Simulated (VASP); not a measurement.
# B2Te (I4/mmm) in VASP: a series of runs

The runs below take B2Te through single point, with PBE.

Everything below comes from runs of VASP 6.6.1. Logs are shortened: lines on timing, memory, paths and dates and some standing lists are left out, and cuts for length are marked.

## Step 1: The cell of the first run

It takes space group I4/mmm (No. 139, tetragonal). Conventional cell: a = 2.846 Å, b = 2.846 Å, c = 10.238 Å, α = 90.00°, β = 90.00°, γ = 90.00°. Within 2.7 Å of B (site symmetry 4mm) lie 4 B at 2.03 Å and 1 Te at 2.43 Å. Within 3.2 Å of Te (site symmetry 4/mmm) lie 2 B at 2.43 Å and 4 Te at 2.85 Å.

## Step 2: Single point, PBE

INCAR reads:

```
SYSTEM = B2Te
PREC = Accurate ; ENCUT = 500
EDIFF = 1E-6 ; ISMEAR = 0
SIGMA = 0.1 ; LREAL = .False.
LASPH = .True. ; NELM = 120
ALGO = Normal ; ISIF = 2
LWAVE = .False. ; LCHARG = .False.
GGA = PE ; NBANDS = 13
GGA_COMPAT = .False.
```

KPOINTS reads:

```
Automatic mesh
0
Gamma
  8 8 8
  0 0 0
```

POSCAR reads:

```
B2Te
1.0
   -1.4229253941      1.4229253941      5.1191477566
    1.4229253941     -1.4229253941      5.1191477566
    1.4229253941      1.4229253941     -5.1191477566
B Te
2 1
Direct
    0.7630602629      0.7630602629      0.0000000000
    0.2369397371      0.2369397371      0.0000000000
    0.0000000000      0.0000000000      0.0000000000
```

Potentials or basis: VASP PAW PBE potentials, release 64 (B, Te).

Started as:

```console
$ cat potpaw_PBE.64/B/POTCAR potpaw_PBE.64/Te/POTCAR > POTCAR
$ mpirun -np 1 vasp_std > vasp.out
```

OUTCAR:

```text
SYSTEM = B2Te
   PREC = Accurate
   ENCUT = 500
   EDIFF = 1E-6
   ISMEAR = 0
   LREAL = .False.
   LASPH = .True.
   NELM = 120
   ISIF = 2
   GGA = PE

 ion  position               nearest neighbor table
   1  0.763  0.763  0.000-   2 2.03   2 2.03   2 2.03   2 2.03   3 2.43
   2  0.237  0.237  0.000-   1 2.03   1 2.03   1 2.03   1 2.03   3 2.43
   3  0.000  0.000  0.000-   1 2.43   2 2.43

  LATTYP: Found a body centered tetragonal cell.
 ALAT       =     2.8458507882
 C/A-ratio  =     3.5976220383

  Lattice vectors:

 A1 = (  -1.4229253941,   1.4229253941,   5.1191477566)
 A2 = (   1.4229253941,  -1.4229253941,   5.1191477566)
 A3 = (   1.4229253941,   1.4229253941,  -5.1191477566)

Analysis of symmetry for initial positions (statically):
=====================================================================
 Subroutine PRICEL returns:
 Original cell was already a primitive cell.

 Routine SETGRP: Setting up the symmetry group for a
 body centered tetragonal supercell.

 Subroutine GETGRP returns: Found 16 space group operations
 (whereof 16 operations were pure point group operations)
 out of a pool of 16 trial point group operations.

The static configuration has the point symmetry D_4h.

Analysis of symmetry for dynamics (positions and initial velocities):
=====================================================================
 Subroutine PRICEL returns:
 Original cell was already a primitive cell.

 Routine SETGRP: Setting up the symmetry group for a
 body centered tetragonal supercell.

 Subroutine GETGRP returns: Found 16 space group operations
 (whereof 16 operations were pure point group operations)
 out of a pool of 16 trial point group operations.

The dynamic configuration has the point symmetry D_4h.

 Subroutine INISYM returns: Found 16 space group operations
 (whereof 16 operations are pure point group operations),
 and found     1 'primitive' translations

----------------------------------------------------------------------------------------

                                     Primitive cell

  volume of cell :      41.4593

  direct lattice vectors                    reciprocal lattice vectors
    -1.422925394  1.422925394  5.119147757     0.000000000  0.351388767  0.097672508
     1.422925394 -1.422925394  5.119147757     0.351388767  0.000000000  0.097672508
     1.422925394  1.422925394 -5.119147757     0.351388767  0.351388767  0.000000000

  length of vectors
     5.500464263  5.500464263  5.500464263     0.364710823  0.364710823  0.496938760

  position of ions in fractional coordinates (direct lattice)
     0.763060263  0.763060263  0.000000000
     0.236939737  0.236939737  0.000000000
     0.000000000  0.000000000  0.000000000

  ion indices of the primitive-cell ions
   primitive index   ion index
                 1           1
                 2           2
                 3           3

----------------------------------------------------------------------------------------

 KPOINTS: Automatic mesh

Automatic generation of k-mesh.
 Grid dimensions read from file:
 generate k-points for:    8    8    8

 Generating k-lattice:

  Cartesian coordinates                     Fractional coordinates (reciprocal lattice)
     0.000000000  0.043923596  0.012209063     0.125000000  0.000000000  0.000000000
     0.043923596  0.000000000  0.012209063     0.000000000  0.125000000  0.000000000
     0.043923596  0.043923596  0.000000000     0.000000000  0.000000000  0.125000000

  Length of vectors
     0.045588853  0.045588853  0.062117345

  Shift w.r.t. Gamma in fractional coordinates (k-lattice)
     0.000000000  0.000000000  0.000000000

 Subroutine IBZKPT returns following result:
 ===========================================

 Found     59 irreducible k-points:

 Following reciprocal coordinates:
            Coordinates               Weight
  0.000000  0.000000  0.000000      1.000000
  0.125000  0.000000  0.000000      8.000000
  0.250000  0.000000  0.000000      8.000000
  0.375000  0.000000  0.000000      8.000000
  0.500000  0.000000  0.000000      4.000000
  0.125000  0.125000  0.000000      8.000000
[... 16 lines left out ...]
  0.250000  0.125000  0.125000     16.000000
  0.375000  0.125000  0.125000      8.000000
 [... further k-points ...]
   k-points           NKPTS =     59   k-points in BZ     NKDIM =     59   number of bands    NBANDS=     13
   number of dos      NEDOS =    301   number of ions     NIONS =      3
   total plane-waves  NPLWV =  64000
   dimension x,y,z NGX =    40 NGY =   40 NGZ =   40
   dimension x,y,z NGXF=    80 NGYF=   80 NGZF=   80
   ions per type =               2   1
   NGX,Y,Z   is equivalent  to a cutoff of  12.09, 12.09, 12.09 a.u.
   NGXF,Y,Z  is equivalent  to a cutoff of  24.18, 24.18, 24.18 a.u.
 SYSTEM =  B2Te
   PREC   = accura    normal or accurate (medium, high low for compatibility)
   ISTART =      0    job   : 0-new  1-cont  2-samecut
   ICHARG =      2    charge: 1-file 2-atom 10-const
   ISPIN  =      1    spin polarized calculation?
   LNONCOLLINEAR =      F non collinear calculations
   LSORBIT =      F    spin-orbit coupling
   LASPH  =      T    aspherical Exc in radial PAW
   ENCUT  =  500.0 eV  36.75 Ry    6.06 a.u.  10.03 10.03 10.03*2*pi/ulx,y,z
   NELM   =    120;   NELMIN=  2; NELMDL= -5     # of ELM steps
   EDIFF  = 0.1E-05   stopping-criterion for ELM
   LREAL  =      F    real-space projection
   EDIFFG = 0.1E-04   stopping-criterion for IOM
   NSW    =      0    number of steps for IOM
   IBRION =     -1    ionic relax: 0-MD 1-quasi-New 2-CG
   NFREE  =      0    steps in history (QN), initial steepest desc. (CG)
   ISIF   =      2    stress and relaxation
   ISYM   =      2    0-nonsym 1-usesym 2-fastsym
   POTIM  = 0.5000    time-step for ionic-motion
   TEBEG  =    0.0;   TEEND  =   0.0 temperature during run
   PSTRESS=    0.0 pullay stress
   NELECT =      12.0000    total number of electrons
   NUPDOWN=      -1.0000    fix difference up-down
   EMIN   =  10.00;   EMAX   =-10.00  energy-range for DOS
   EFERMI =   0.00;   METHOD = LEGACY
   ISMEAR =     0;   SIGMA  =   0.10  broadening in eV -4-tet -1-fermi 0-gaus
   EFERMI_NEDOS =   21; number of points for ismear=-14 and -15
   IALGO  =     38    algorithm
   IMIX   =      4    mixing-type and parameters
     AMIX     =   0.40;   BMIX     =  1.00
     AMIX_MAG =   1.60;   BMIX_MAG =  1.00
  volume/ion in A,a.u.               =      13.82        93.26
  Fermi-wavevector in a.u.,A,eV,Ry     =   1.082916  2.046414 15.955636  1.172706
  Thomas-Fermi vector in A             =   2.218969
   LORBIT       =      0    0 simple, 1 ext, 2 COOP (PROOUT), +10 PAW based schemes
   GGA     = PE    functional components
   LHFCALC =     F    Hartree Fock is set to
   AEXX    =    0.0000 exact exchange contribution
   IVDW    =     0    specifies the selected vdW correction
   LEPSILON=     F    determine dielectric tensor
   LRPA    =     F    only Hartree local field effects (RPA)
 non-spin polarized calculation
 Gauss-broadening in eV      SIGMA  =   0.10
  energy-cutoff  :      500.00
  volume of cell :       41.46
 maximum number of plane-waves:      1066
   NGX = 19   NGY = 19   NGZ = 19

 number of electron      12.0000000 magnetization

 Free energy of the ion-electron system (eV)
  ---------------------------------------------------
  ext. energy  EPLUGINS =         0.00000000
  ---------------------------------------------------
  free energy    TOTEN  =       -12.89534239 eV

  energy without entropy =      -12.88803527  energy(sigma->0) =      -12.89168883

 E-fermi :   8.5101     XC(G=0): -10.9724

 val. band max:        8.5038304266   @ k =   0.5000   0.2500   0.1250
 cond. band min:       8.5278455111   @ k =  -0.2500  -0.3750   0.2500
 fundamental gap:      0.0240150844
 Fermi energy:         8.5100890665

 k-point     1 :       0.0000    0.0000    0.0000
  band No.  band energies     occupation
      1      -7.4280      2.00000
      2      -1.8285      2.00000
      3       0.4815      2.00000
      4       8.4999      1.11469
      5       8.4999      1.11469
      6      11.2844      0.00000
      7      11.2844      0.00000
      8      12.5190      0.00000
      9      13.0963      0.00000
     10      14.1942      0.00000
     11      15.3934      0.00000
     12      17.6340      0.00000
     13      19.9687      0.00000

 k-point     2 :       0.1250    0.0000    0.0000
  band No.  band energies     occupation
      1      -7.1442      2.00000
      2      -1.7356      2.00000
      3       0.9126      2.00000
      4       7.1392      2.00000
      5       8.5834      0.30008
      6       8.7462      0.00084
      7      11.5894      0.00000
      8      12.4462      0.00000
      9      13.6449      0.00000
     10      14.6738      0.00000
     11      17.0496      0.00000
     12      18.5198      0.00000
     13      19.3936      0.00000

 k-point     3 :       0.2500    0.0000    0.0000
  band No.  band energies     occupation
      1      -6.3115      2.00000
      2      -1.3624      2.00000
      3       2.0139      2.00000
      4       4.3988      2.00000
      5       5.4993      2.00000
      6       9.4851      0.00000
      7      11.7947      0.00000
      8      12.4167      0.00000
      9      13.8283      0.00000
     10      15.0985      0.00000
     11      17.2574      0.00000
     12      17.5399      0.00000
     13      18.3038      0.00000

 k-point     4 :       0.3750    0.0000    0.0000
  band No.  band energies     occupation
      1      -5.0528      2.00000
      2      -0.6751      2.00000
      3       1.5516      2.00000
      4       2.5337      2.00000
      5       4.3972      2.00000
      6      10.0446      0.00000
      7      10.6999      0.00000
      8      13.3027      0.00000
      9      13.9096      0.00000
     10      15.1419      0.00000
     11      15.1501      0.00000
     12      16.9042      0.00000
     13      18.3364      0.00000

 k-point     5 :       0.5000    0.0000    0.0000
  band No.  band energies     occupation
      1      -4.1544      2.00000
      2      -0.5802      2.00000
      3       1.1023      2.00000
      4       1.1527      2.00000
      5       5.3506      2.00000
      6       8.6411      0.06382
      7      12.0942      0.00000
      8      12.5640      0.00000
      9      14.1320      0.00000
     10      14.6938      0.00000
     11      14.8827      0.00000
     12      17.3219      0.00000
     13      17.4634      0.00000
[... 257 lines left out ...]
 k-point    22 :       0.1250    0.1250    0.1250
  band No.  band energies     occupation
      1      -5.2360      2.00000
      2      -0.4517      2.00000
      3       2.8814      2.00000
      4       4.9466      2.00000
      5       5.7866      2.00000
      6       6.0378      2.00000
      7       6.9131      2.00000
      8      12.3340      0.00000
      9      13.2302      0.00000
     10      14.5498      0.00000
     11      17.3994      0.00000
     12      17.5070      0.00000
     13      17.8557      0.00000

 k-point    23 :       0.2500    0.1250    0.1250
  band No.  band energies     occupation
      1      -3.9698      2.00000
      2       0.2498      2.00000
      3       2.4857      2.00000
      4       3.4430      2.00000
      5       4.9901      2.00000
      6       6.4397      2.00000
      7       7.8734      2.00000
      8      10.6868      0.00000
      9      11.2497      0.00000
     10      14.3574      0.00000
     11      15.5535      0.00000
     12      16.2361      0.00000
     13      17.7688      0.00000

 k-point    24 :       0.3750    0.1250    0.1250
  band No.  band energies     occupation
      1      -3.0548      2.00000
      2       0.3805      2.00000
      3       1.9723      2.00000
      4       2.0878      2.00000
      5       5.8069      2.00000
      6       7.0187      2.00000
      7       8.8731      0.00000
      8       9.4485      0.00000
      9      10.0517      0.00000
     10      13.5838      0.00000
     11      15.4735      0.00000
     12      15.5779      0.00000
     13      17.7609      0.00000

 [... further k-points ...]

------------------------ aborting loop because EDIFF is reached ----------------------------------------

  FORCE on cell =-STRESS in cart. coord.  units (eV):
  Direction    XX          YY          ZZ          XY          YZ          ZX
  --------------------------------------------------------------------------------------
  -------------------------------------------------------------------------------------
  Total        0.0270878      0.0270878     -0.0491324      0.0000000      0.0000000      0.0000000
  in kB        1.0467984      1.0467984     -1.8987015      0.0000000      0.0000000      0.0000000
  external PRESSURE =       0.0649651 kB  Pullay stress =       0.0000000 kB

 VOLUME and BASIS-vectors are now :
 -----------------------------------------------------------------------------
  energy-cutoff  :      500.00
  volume of cell :       41.46
      direct lattice vectors                 reciprocal lattice vectors
    -1.422925394  1.422925394  5.119147757     0.000000000  0.351388767  0.097672508
     1.422925394 -1.422925394  5.119147757     0.351388767  0.000000000  0.097672508
     1.422925394  1.422925394 -5.119147757     0.351388767  0.351388767  0.000000000

 POSITION                                       TOTAL-FORCE (eV/Angst)
 -----------------------------------------------------------------------------------
      0.00000      0.00000      7.81244         0.000000      0.000000      0.023177
      0.00000      0.00000      2.42586         0.000000      0.000000     -0.023177
      0.00000      0.00000      0.00000        -0.000000     -0.000000      0.000000
 -----------------------------------------------------------------------------------
    total drift:                               -0.000000     -0.000000      0.000000

  FREE ENERGIE OF THE ION-ELECTRON SYSTEM (eV)
  ---------------------------------------------------
  free  energy   TOTEN  =       -12.8953423860 eV

  energy  without entropy=      -12.8880352700  energy(sigma->0) =      -12.89168883
```

Run time: 95 s. Hardware: 1 thread of Intel Xeon 8259CL, shared host; peak memory 0.24 GiB.

Results:

* Free energy: -12.8953 eV
* Pressure: 0.0 GPa
* Largest force: 0.023 eV/Å
* Band gap on the k mesh: zero (bands 6 and 7 overlap by 5.66 eV)

Forces in eV/Å, atoms in the order of the input:
```
B    0.000  0.000  0.023
B    0.000  0.000 -0.023
Te   0.000  0.000  0.000
```

Stress tensor (GPa, compression positive):
```
 0.10  0.00  0.00
 0.00  0.10  0.00
 0.00  0.00 -0.19
```

Caveat: spin-orbit coupling is left out, which moves the levels of the heavy elements.

## Step 3: Single point, PBE

This run uses another cell than the first one, of 14.74 Å³/atom.

INCAR is that of step 2.

KPOINTS is that of step 2.

POSCAR reads:

```
B2Te
1.0
   -1.6517331466      1.6517331466      4.0519078752
    1.6517331466     -1.6517331466      4.0519078752
    1.6517331466      1.6517331466     -4.0519078752
B Te
2 1
Direct
    0.6650000000      0.6650000000      0.0000000000
    0.3350000000      0.3350000000      0.0000000000
    0.0000000000      0.0000000000      0.0000000000
```

Potentials or basis: VASP PAW PBE potentials, release 64 (B, Te).

Started as:

```console
$ cat potpaw_PBE.64/B/POTCAR potpaw_PBE.64/Te/POTCAR > POTCAR
$ mpirun -np 1 vasp_std > vasp.out
```

Run time: 75 s. Hardware: 1 thread of Intel Xeon 8259CL, shared host; peak memory 0.22 GiB.

The run converged. Its results:

| Quantity | Value |
| --- | --- |
| Free energy | -10.2582 eV |
| Pressure | -4.7 GPa |
| Largest force | 0.410 eV/Å |
| Band gap on the k mesh | zero (bands 6 and 7 overlap by 4.73 eV) |

Forces in eV/Å, atoms in the order of the input:
```
B    0.000  0.000  0.410
B    0.000  0.000 -0.410
Te   0.000  0.000  0.000
```

Stress tensor (GPa, compression positive):
```
-2.34  0.00  0.00
 0.00 -2.34  0.00
 0.00  0.00 -9.53
```

Levels at points of the mesh, in eV from the Fermi level:
```
           k point  band 2  band 3  band 4  band 5  band 6  band 7  band 8  band 9  band 10  band 11
(0.00, 0.00, 0.00)   -5.69   -5.21   -1.31   -1.31   -0.93   -0.17    0.32    0.32     5.07     6.68
(0.50, 0.00, 0.00)   -9.74   -6.04   -5.37    0.76    1.25    1.41    1.60    2.90     3.06     3.44
(0.50, 0.50, 0.00)   -7.10   -6.13   -5.89   -5.28   -3.22   -0.74   -0.08    1.63     2.17     5.65
(0.50, 0.50, 0.50)  -10.37   -2.72   -2.72   -2.31    2.39    3.82    3.93    4.10     4.10     4.31
```

Caveat: the stress differs along the axes, from -10 to -2 GPa; spin-orbit coupling is left out, which moves the levels of the heavy elements.

The gap in the log of VASP goes by the Fermi energy; the results here count the filled bands.